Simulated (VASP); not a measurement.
A run of VASP 6.6.1 is set up as follows.

Contents of POSCAR:

```
Si3Ge
1.0
    3.8880966177      0.0000000000      0.0000000000
    0.0000000000      3.8880966177      0.0000000000
    0.0000000000      0.0000000000      5.4836775972
Si Ge
3 1
Direct
    0.5000000000      0.0000000000      0.7548774920
    0.5000000000      0.5000000000      0.0000000000
    0.0000000000      0.5000000000      0.2451225080
    0.0000000000      0.0000000000      0.5000000000
```

INCAR.step1

```
SYSTEM = Si3Ge
PREC = Accurate ; ENCUT = 550
ISMEAR = 0 ; SIGMA = 0.01
LREAL = .FALSE. ; LASPH = .TRUE.
NELM = 120 ; NBANDS = 21
GGA = PE ; ALGO = Normal
EDIFF = 1E-5 ; LWAVE = .TRUE.
LCHARG = .FALSE. ; GGA_COMPAT = .FALSE.
```

INCAR.step2

```
SYSTEM = Si3Ge
PREC = Accurate ; ENCUT = 550
EDIFF = 1E-6 ; ISMEAR = 0
SIGMA = 0.01 ; LREAL = .FALSE.
LASPH = .TRUE. ; NELM = 120
ALGO = Normal ; ISIF = 2
LWAVE = .FALSE. ; LCHARG = .FALSE.
METAGGA = R2SCAN ; LMIXTAU = .TRUE.
NBANDS = 21 ; ISTART = 1
GGA_COMPAT = .FALSE.
```

Contents of KPOINTS:

```
Automatic mesh
0
G
  4 4 2
  0 0 0
```

Potentials or basis: VASP PAW PBE potentials, release 64 (Si, Ge_d).

Launch:

```sh
$ cat potpaw_PBE.64/Si/POTCAR potpaw_PBE.64/Ge_d/POTCAR > POTCAR
$ cp INCAR.step1 INCAR
$ mpirun -np 1 vasp_std > vasp.out
$ cp INCAR.step2 INCAR
$ mpirun -np 1 vasp_std > vasp.out
```

Task: Predict the largest force.

Result: 0.037 eV/Å.

Task: Predict the band gap on the k mesh.

Result: 0.57 eV (least direct gap 0.85 eV).

Task: Estimate the pressure.

Result: 0.1 GPa.

Forces in eV/Å, atoms in the order of the input:
```
Si   0.000  0.000  0.037
Si   0.000  0.000  0.000
Si   0.000  0.000 -0.037
Ge   0.000  0.000  0.000
```

Caveat: the k points lie up to 0.57 Å⁻¹ apart; the PAW data sets were made with another functional, which shifts forces and pressure a little. A k mesh can miss the band edges.

The r2SCAN single point behind this (4 atoms in its input) took 74 s (wall time) on one MPI rank of Intel Xeon 8481C. The host was shared with other jobs.
